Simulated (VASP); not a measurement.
# LiH (Immm) in VASP: a series of runs

LiH is run at these levels: PBE, r2SCAN, HSE06; tasks: single point.

Everything below comes from runs of VASP 6.6.1. Logs are shortened: lines on timing, memory, paths and dates and some standing lists are left out, and cuts for length are marked.

### Step 1. The cell of the first run

The structure is orthorhombic, space group Immm (No. 71). Conventional cell: a = 2.748 Å, b = 2.917 Å, c = 4.006 Å, α = 90.00°, β = 90.00°, γ = 90.00°. Within 3.0 Å of Li (site symmetry mmm) lie 6 H at 2.00 Å and 12 Li at 2.75 to 2.92 Å. H (site symmetry mmm) has 6 Li at 2.00 Å and 12 H at 2.75 to 2.92 Å within 3.0 Å.

### Step 2. Single point, PBE (shear xy strain -6.0%)

Input file INCAR:

```
SYSTEM = LiH
PREC = Accurate ; ENCUT = 750
EDIFF = 1E-6 ; ISMEAR = -1
SIGMA = 0.02 ; LREAL = .False.
LASPH = .True. ; NELM = 120
ALGO = Normal ; ISIF = 2
LWAVE = .False. ; LCHARG = .False.
GGA = PE ; NBANDS = 9
GGA_COMPAT = .False.
```

Input file KPOINTS:

```
regular mesh
0
Gamma
  10 10 10
  0 0 0
```

Input file POSCAR:

```
LiH
1.0
   -0.0597893975      2.0029948923      2.0029948923
    2.0029948923     -0.0597893975      2.0029948923
    1.9432054948      1.9432054948      0.0000000000
Li H
1 1
Direct
    0.0000000000      0.0000000000      0.0000000000
    0.5000000000      0.5000000000      0.5000000000
```

Potentials or basis: VASP PAW PBE potentials, release 64 (Li_sv, H).

Run with:

```
$ cat potpaw_PBE.64/Li_sv/POTCAR potpaw_PBE.64/H/POTCAR > POTCAR
$ mpirun -np 1 vasp_std > vasp.out
```

OUTCAR:

```text
SYSTEM = LiH
   PREC = Accurate
   ENCUT = 750
   EDIFF = 1E-6
   ISMEAR = -1
   LREAL = .False.
   LASPH = .True.
   NELM = 120
   ISIF = 2
   GGA = PE

 ion  position               nearest neighbor table
   1  0.000  0.000  0.000-
   2  0.500  0.500  0.500-

  LATTYP: Found a body centered orthorhombic cell.
 ALAT       =     2.7481075652
 B/A-ratio  =     1.0615368757
 C/A-ratio  =     1.4577267045

  Lattice vectors:

 A1 = (   0.0597893975,  -2.0029948923,  -2.0029948923)
 A2 = (  -0.0597893975,   2.0029948923,  -2.0029948923)
 A3 = (   2.0029948923,  -0.0597893975,   2.0029948923)

Analysis of symmetry for initial positions (statically):
=====================================================================
 Subroutine PRICEL returns:
 Original cell was already a primitive cell.

 Routine SETGRP: Setting up the symmetry group for a
 body centered orthorhombic supercell.

 Subroutine GETGRP returns: Found  8 space group operations
 (whereof  8 operations were pure point group operations)
 out of a pool of  8 trial point group operations.

The static configuration has the point symmetry D_2h.

Analysis of symmetry for dynamics (positions and initial velocities):
=====================================================================
 Subroutine PRICEL returns:
 Original cell was already a primitive cell.

 Routine SETGRP: Setting up the symmetry group for a
 body centered orthorhombic supercell.

 Subroutine GETGRP returns: Found  8 space group operations
 (whereof  8 operations were pure point group operations)
 out of a pool of  8 trial point group operations.

The dynamic configuration has the point symmetry D_2h.

 Subroutine INISYM returns: Found  8 space group operations
 (whereof  8 operations are pure point group operations),
 and found     1 'primitive' translations

----------------------------------------------------------------------------------------

                                     Primitive cell

  volume of cell :      16.0577

  direct lattice vectors                    reciprocal lattice vectors
    -0.059789398  2.002994892  2.002994892    -0.242390832  0.242390832  0.249626198
     2.002994892 -0.059789398  2.002994892     0.242390832 -0.242390832  0.249626198
     1.943205495  1.943205495  0.000000000     0.257306806  0.257306806 -0.249626198

  length of vectors
     2.833293463  2.833293463  2.748107565     0.424051730  0.424051730  0.441278624

  position of ions in fractional coordinates (direct lattice)
     0.000000000  0.000000000  0.000000000
     0.500000000  0.500000000  0.500000000

  ion indices of the primitive-cell ions
   primitive index   ion index
                 1           1
                 2           2

----------------------------------------------------------------------------------------

 KPOINTS: regular mesh

Automatic generation of k-mesh.
 Grid dimensions read from file:
 generate k-points for:   10   10   10

 Generating k-lattice:

  Cartesian coordinates                     Fractional coordinates (reciprocal lattice)
    -0.024239083  0.024239083  0.024962620     0.100000000 -0.000000000  0.000000000
     0.024239083 -0.024239083  0.024962620    -0.000000000  0.100000000  0.000000000
     0.025730681  0.025730681 -0.024962620    -0.000000000 -0.000000000  0.100000000

  Length of vectors
     0.042405173  0.042405173  0.044127862

  Shift w.r.t. Gamma in fractional coordinates (k-lattice)
     0.000000000  0.000000000  0.000000000

 Subroutine IBZKPT returns following result:
 ===========================================

 Found    171 irreducible k-points:

 Following reciprocal coordinates:
            Coordinates               Weight
  0.000000  0.000000  0.000000      1.000000
  0.100000  0.000000  0.000000      4.000000
  0.200000  0.000000  0.000000      4.000000
  0.300000  0.000000  0.000000      4.000000
  0.400000  0.000000  0.000000      4.000000
  0.500000  0.000000  0.000000      2.000000
[... 16 lines left out ...]
  0.300000  0.300000  0.000000      2.000000
  0.400000  0.300000  0.000000      4.000000
 [... further k-points ...]
   k-points           NKPTS =    171   k-points in BZ     NKDIM =    171   number of bands    NBANDS=      9
   number of dos      NEDOS =    301   number of ions     NIONS =      2
   total plane-waves  NPLWV =  21952
   dimension x,y,z NGX =    28 NGY =   28 NGZ =   28
   dimension x,y,z NGXF=    56 NGYF=   56 NGZF=   56
   ions per type =               1   1
   NGX,Y,Z   is equivalent  to a cutoff of  16.43, 16.43, 16.94 a.u.
   NGXF,Y,Z  is equivalent  to a cutoff of  32.86, 32.86, 33.88 a.u.
 SYSTEM =  LiH
   PREC   = accura    normal or accurate (medium, high low for compatibility)
   ISTART =      0    job   : 0-new  1-cont  2-samecut
   ICHARG =      2    charge: 1-file 2-atom 10-const
   ISPIN  =      1    spin polarized calculation?
   LNONCOLLINEAR =      F non collinear calculations
   LSORBIT =      F    spin-orbit coupling
   LASPH  =      T    aspherical Exc in radial PAW
   ENCUT  =  750.0 eV  55.12 Ry    7.42 a.u.   6.33  6.33  6.14*2*pi/ulx,y,z
   NELM   =    120;   NELMIN=  2; NELMDL= -5     # of ELM steps
   EDIFF  = 0.1E-05   stopping-criterion for ELM
   LREAL  =      F    real-space projection
   EDIFFG = 0.1E-04   stopping-criterion for IOM
   NSW    =      0    number of steps for IOM
   IBRION =     -1    ionic relax: 0-MD 1-quasi-New 2-CG
   NFREE  =      0    steps in history (QN), initial steepest desc. (CG)
   ISIF   =      2    stress and relaxation
   ISYM   =      2    0-nonsym 1-usesym 2-fastsym
   POTIM  = 0.5000    time-step for ionic-motion
   TEBEG  =    0.0;   TEEND  =   0.0 temperature during run
   PSTRESS=    0.0 pullay stress
   NELECT =       4.0000    total number of electrons
   NUPDOWN=      -1.0000    fix difference up-down
   EMIN   =  10.00;   EMAX   =-10.00  energy-range for DOS
   EFERMI =   0.00;   METHOD = LEGACY
   ISMEAR =    -1;   SIGMA  =   0.02  broadening in eV -4-tet -1-fermi 0-gaus
   EFERMI_NEDOS =   21; number of points for ismear=-14 and -15
   IALGO  =     38    algorithm
   IMIX   =      4    mixing-type and parameters
     AMIX     =   0.40;   BMIX     =  1.00
     AMIX_MAG =   1.60;   BMIX_MAG =  1.00
  volume/ion in A,a.u.               =       8.03        54.18
  Fermi-wavevector in a.u.,A,eV,Ry     =   1.030071  1.946553 14.436425  1.061047
  Thomas-Fermi vector in A             =   2.164151
   LORBIT       =      0    0 simple, 1 ext, 2 COOP (PROOUT), +10 PAW based schemes
   GGA     = PE    functional components
   LHFCALC =     F    Hartree Fock is set to
   AEXX    =    0.0000 exact exchange contribution
   IVDW    =     0    specifies the selected vdW correction
   LEPSILON=     F    determine dielectric tensor
   LRPA    =     F    only Hartree local field effects (RPA)
 non-spin polarized calculation
  energy-cutoff  :      750.00
  volume of cell :       16.06
 maximum number of plane-waves:       760
 NGX is ok and might be reduce to    28
   NGX = 13   NGY = 13   NGZ = 13

 number of electron       3.9999998 magnetization

 Free energy of the ion-electron system (eV)
  ---------------------------------------------------
  ext. energy  EPLUGINS =         0.00000000
  ---------------------------------------------------
  free energy    TOTEN  =        -6.11815440 eV

  energy without entropy =       -6.11815440  energy(sigma->0) =       -6.11815440

 E-fermi :   0.7464     XC(G=0):  -8.5227

 val. band max:        0.1225153338   @ k =   0.5000  -0.0000   0.5000
 cond. band min:       3.0749753181   @ k =   0.5000   0.5000   0.0000
 fundamental gap:      2.9524599842
 Fermi energy:         0.7464043094

 k-point     1 :       0.0000    0.0000    0.0000
  band No.  band energies     occupation
      1     -44.1856      2.00000
      2      -5.3487      2.00000
      3      16.1487      0.00000
      4      17.1739      0.00000
      5      17.8525      0.00000
      6      18.9076      0.00000
      7      21.6997      0.00000
      8      22.8650      0.00000
      9      23.8539      0.00000

 k-point     2 :       0.1000    0.0000    0.0000
  band No.  band energies     occupation
      1     -44.1816      2.00000
      2      -5.1817      2.00000
      3      14.2364      0.00000
      4      16.8479      0.00000
      5      17.3582      0.00000
      6      18.5270      0.00000
      7      22.3762      0.00000
      8      23.1622      0.00000
      9      24.6036      0.00000

 k-point     3 :       0.2000    0.0000    0.0000
  band No.  band energies     occupation
      1     -44.1709      2.00000
      2      -4.6931      2.00000
      3      10.9436      0.00000
      4      15.7984      0.00000
      5      17.0110      0.00000
      6      17.8826      0.00000
      7      23.2281      0.00000
      8      23.3719      0.00000
      9      23.8385      0.00000

 k-point     4 :       0.3000    0.0000    0.0000
  band No.  band energies     occupation
      1     -44.1578      2.00000
      2      -3.9446      2.00000
      3       7.9178      0.00000
      4      14.9000      0.00000
      5      16.7510      0.00000
      6      17.4439      0.00000
      7      21.3800      0.00000
      8      21.9174      0.00000
      9      24.7383      0.00000
[... 205 lines left out ...]
 k-point    22 :      -0.2000    0.2000    0.0000
  band No.  band energies     occupation
      1     -44.1539      2.00000
      2      -3.6552      2.00000
      3       9.2718      0.00000
      4       9.6126      0.00000
      5      16.7865      0.00000
      6      17.7558      0.00000
      7      22.8084      0.00000
      8      24.9376      0.00000
      9      26.6772      0.00000

 k-point    23 :       0.3000    0.3000    0.0000
  band No.  band energies     occupation
      1     -44.1457      2.00000
      2      -3.1201      2.00000
      3       8.6587      0.00000
      4      11.4147      0.00000
      5      13.3730      0.00000
      6      15.4053      0.00000
      7      17.8487      0.00000
      8      28.6180      0.00000
      9      31.1783      0.00000

 k-point    24 :       0.4000    0.3000    0.0000
  band No.  band energies     occupation
      1     -44.1371      2.00000
      2      -2.2450      2.00000
      3       6.6803      0.00000
      4      10.0504      0.00000
      5      12.9240      0.00000
      6      16.2530      0.00000
      7      17.5665      0.00000
      8      29.6909      0.00000
      9      30.3395      0.00000

 [... further k-points ...]

------------------------ aborting loop because EDIFF is reached ----------------------------------------

  FORCE on cell =-STRESS in cart. coord.  units (eV):
  Direction    XX          YY          ZZ          XY          YZ          ZX
  --------------------------------------------------------------------------------------
  -------------------------------------------------------------------------------------
  Total       -0.0043649     -0.0043649     -0.0302323      0.2926255      0.0000000      0.0000000
  in kB       -0.4355161     -0.4355161     -3.0164690     29.1971438      0.0000000      0.0000000
  external PRESSURE =      -1.2958337 kB  Pullay stress =       0.0000000 kB

 VOLUME and BASIS-vectors are now :
 -----------------------------------------------------------------------------
  energy-cutoff  :      750.00
  volume of cell :       16.06
      direct lattice vectors                 reciprocal lattice vectors
    -0.059789398  2.002994892  2.002994892    -0.242390832  0.242390832  0.249626198
     2.002994892 -0.059789398  2.002994892     0.242390832 -0.242390832  0.249626198
     1.943205495  1.943205495  0.000000000     0.257306806  0.257306806 -0.249626198

 POSITION                                       TOTAL-FORCE (eV/Angst)
 -----------------------------------------------------------------------------------
      0.00000      0.00000      0.00000         0.000000      0.000000     -0.000000
      1.94321      1.94321      2.00299        -0.000000      0.000000      0.000000
 -----------------------------------------------------------------------------------
    total drift:                                0.000000      0.000000      0.000000

  FREE ENERGIE OF THE ION-ELECTRON SYSTEM (eV)
  ---------------------------------------------------
  free  energy   TOTEN  =        -6.1181543972 eV

  energy  without entropy=       -6.1181543972  energy(sigma->0) =       -6.11815440
```

Wall time 48 s (1 thread of Intel Xeon 8259CL, shared host); peak memory 0.17 GiB.

What came out:

```
Free energy            : -6.1182 eV
Pressure               : -0.1 GPa
Band gap on the k mesh : 2.95 eV (least direct gap 2.97 eV)
```

Stress tensor (GPa, compression positive):
```
-0.04  2.92  0.00
 2.92 -0.04  0.00
 0.00  0.00 -0.30
```

Caveat: the cell differs from its parent crystal (shear xy strain -6.0%). A k mesh can miss the band edges.

(Continued in part 2 of 2.)
